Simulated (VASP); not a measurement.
Si2W: single point with LDA

The system is Si2W.

```xyz
3
Lattice="-1.6165 1.6165 3.7732 1.6165 -1.6165 3.7732 1.6165 1.6165 -3.7732" Properties=species:S:1:pos:R:3 pbc="T T T"
Si    0.0000    0.0000    2.2828
Si    0.0000    0.0000    5.2636
W     0.0000    0.0000    0.0000
```

This cell differs from its parent crystal: atoms shifted along a free coordinate, c/a of the conventional cell at fixed volume 2.3341.

```json
{"Program": "VASP 6.6.1", "Task": "single point", "Functional": "LDA", "Potentials or basis": "VASP PAW LDA potentials, release 64 (Si, W_sv)", "Cutoff": "520 eV", "k mesh": "18 × 18 × 18", "Occupations": "gaussian, width 0.15 eV", "Spin": "no spin polarisation"}
```

```
Pressure               : 11.5 GPa
Largest force          : 5.324 eV/Å
Band gap on the k mesh : zero (bands 11 and 12 overlap by 1.84 eV)
```

Forces in eV/Å, atoms in the order of the input:
```
Si   0.000  0.000  5.324
Si   0.000  0.000 -5.324
W    0.000  0.000  0.000
```

Stress tensor (GPa, compression positive):
```
-3.73  0.00  0.00
 0.00 -3.73  0.00
 0.00  0.00 41.94
```

Levels at points of the mesh, in eV from the Fermi level:
| k point | band 9 | band 10 | band 11 | band 12 | band 13 | band 14 |
| --- | --- | --- | --- | --- | --- | --- |
| (0.00, 0.00, 0.00) | -3.07 | -2.69 | 1.00 | 1.91 | 2.12 | 4.53 |
| (0.50, 0.00, 0.00) | -3.25 | -2.40 | -0.65 | 1.47 | 2.75 | 4.44 |
| (0.50, 0.50, 0.00) | -5.42 | -2.88 | -0.40 | 2.45 | 3.03 | 3.07 |
| (0.50, 0.50, 0.50) | -1.82 | -1.82 | -0.54 | -0.54 | 1.33 | 5.08 |

Run time: 2.7 min on 1 thread of Intel(R) Xeon(R) 6975P-C (Granite Rapids) (shared host), peak memory 0.42 GiB.

Caveat: the stress differs along the axes, from -4 to 42 GPa; spin-orbit coupling is left out, which moves the levels of the heavy elements; forces of over 1 eV/Å act on the atoms, so gaps and moduli don't describe the material at rest.
